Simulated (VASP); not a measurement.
Wanted: the native input for a VASP 6.6.1 run.

```yaml
Task: single point
Functional: r2SCAN
Potentials_or_basis: VASP PAW PBE potentials, release 64 (Cd, S)
Cutoff: 550 eV
k_mesh: 6 × 6 × 4
Occupations: gaussian, width 0.02 eV
Spin: no spin polarisation
Dipole_correction: no
Further_INCAR_settings: ALGO = Normal; EDIFF = 1e-06; NBANDS = 26
```

The system is CdS.

```
Cd S
1.0
     4.14941    0.00000    0.00000
    -2.07470    3.59349    0.00000
     0.00000    0.00000    6.86877
Cd S
2 2
Cartesian
  0.0000 2.3957 0.0146
  2.0747 1.1978 3.4490
  0.0000 2.3957 2.5750
  2.0747 1.1978 6.0093
```

This cell differs from its parent crystal: strained cell.

These files were run (other wordings do the same):

POSCAR

```
CdS
1.0
    4.1494069758      0.0000000000      0.0000000000
   -2.0747034879      3.5934918517      0.0000000000
    0.0000000000      0.0000000000      6.8687670528
Cd S
2 2
Direct
    0.3333333333      0.6666666667      0.0021214418
    0.6666666667      0.3333333333      0.5021214418
    0.3333333333      0.6666666667      0.3748785582
    0.6666666667      0.3333333333      0.8748785582
```

INCAR.step1

```
ALGO = Normal
EDIFF = 1E-5
ENCUT = 550
GGA = PE
GGA_COMPAT = F
ISMEAR = 0
LASPH = T
LCHARG = F
LREAL = F
LWAVE = T
NBANDS = 26
NELM = 120
PREC = Accurate
SIGMA = 0.02
```

INCAR.step2

```
ALGO = Normal
EDIFF = 1E-6
ENCUT = 550
GGA_COMPAT = F
ISIF = 2
ISMEAR = 0
ISTART = 1
LASPH = T
LCHARG = F
LMIXTAU = T
LREAL = F
LWAVE = F
METAGGA = R2SCAN
NBANDS = 26
NELM = 120
PREC = Accurate
SIGMA = 0.02
```

KPOINTS

```
k-points
0
Gamma
  6 6 4
```

Potentials or basis: VASP PAW PBE potentials, release 64 (Cd, S).

Command:

```sh
$ cat potpaw_PBE.64/Cd/POTCAR potpaw_PBE.64/S/POTCAR > POTCAR
$ cp INCAR.step1 INCAR
$ mpirun -np 1 vasp_std > vasp.out
$ cp INCAR.step2 INCAR
$ mpirun -np 1 vasp_std > vasp.out
```

Results of the run:

* Pressure: -0.2 GPa
* Band gap on the k mesh: 1.57 eV

Caveat: the cell differs from its parent crystal (strained cell); the PAW data sets were made with another functional, which shifts forces and pressure a little.

It took 5.9 min on 1 thread of Intel Xeon 8259CL, with other jobs on the host, peak memory 0.26 GiB.
